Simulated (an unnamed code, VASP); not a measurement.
## Two plane-wave programs on WSe2

INCAR

```
ALGO = Normal ; EDIFF = 1E-6
ENCUT = 500 ; GGA = PS
GGA_COMPAT = False ; ISIF = 2
ISMEAR = 0 ; IVDW = 12
LASPH = True ; LCHARG = True
LELF = True ; LREAL = False
LVHAR = True ; LWAVE = False
NBANDS = 20 ; NELM = 120
PREC = Accurate ; SIGMA = 0.1
```

Contents of KPOINTS:

```
k-points
0
Gamma
  6 6 1
```

POSCAR

```
WSe2
1.0
    3.3179375931      0.0000000000      0.0000000000
   -1.6589687966      2.8734182438      0.0000000000
    0.0000000000      0.0000000000     16.6581424200
W Se
1 2
Direct
    0.0000000000      0.0000000000      0.0000000000
    0.3333333300      0.6666666700      0.0997865200
    0.3333333300      0.6666666700      0.9002134800
```

Input for the unnamed code:

```yaml
crystal:
  lattice:
    - [3.3179375931, 0.0, 0.0]
    - [-1.6589687966, 2.8734182438, 0.0]
    - [0.0, 0.0, 16.65814242]
  atoms:
    - { symbol: W, position: [0.0, 0.0, 0.0] }
    - { symbol: Se, position: [0.33333333, 0.66666667, 0.09978652] }
    - { symbol: Se, position: [0.33333333, 0.66666667, 0.90021348] }
basis:
  ecutwfc: 420
kpoints:
  mp_grid: { grid: [6, 6, 1] }
hamiltonian:
  xc: pbesol
  dispersion: d3bj
scf:
  occupations: { method: gaussian, width: 0.1 }
output:
  forces: true
  stress: true
  eigenvalues: true
```

Alike in both runs: task single point; functional PBEsol; dispersion D3(BJ); k mesh 6 × 6 × 1; occupations gaussian, width 0.1 eV; no spin polarisation.

|  | VASP | unnamed code |
| --- | --- | --- |
| version | VASP 6.6.1 | unnamed code |
| potentials or method | VASP PAW PBE potentials, release 64 (W_sv, Se) | scalar-relativistic, plane waves, PAW |
| plane-wave cutoff (eV) | 500 | 420 |
| valence electrons in the cell | 26 | 46 |

```csv
,VASP,unnamed code,unnamed code less VASP
gap on the k mesh at the Fermi level (eV),1.51,1.52,+0.003
least direct gap on the mesh (eV),1.51,1.52,+0.003
rms of the force components (eV/Å),0.061,0.088,+0.0272
```

VASP's potentials were made for PBE, not for PBEsol. Atom by atom the forces differ by 0.027 eV/Å (rms over components). VASP's potentials hold 26 valence electrons a cell and the unnamed code's 46, so a difference there can come from the potentials and not from the codes.

Neither program's run includes spin-orbit coupling.

Cost of the runs:

- unnamed code: 3.9 s of wall time on 4 threads of an Intel Xeon at 2.5 GHz (Skylake/Cascade Lake), started by `dft run input.yaml --threads 4 --pin off --max-ram 8192MiB --backend cpu --events-out ev --progress --plain --runs-dir out`.

Each run was timed once on a shared host, so it is rough. A run may also have computed things that aren't shown. The unnamed code was a development build. These times show the scale of the cost.
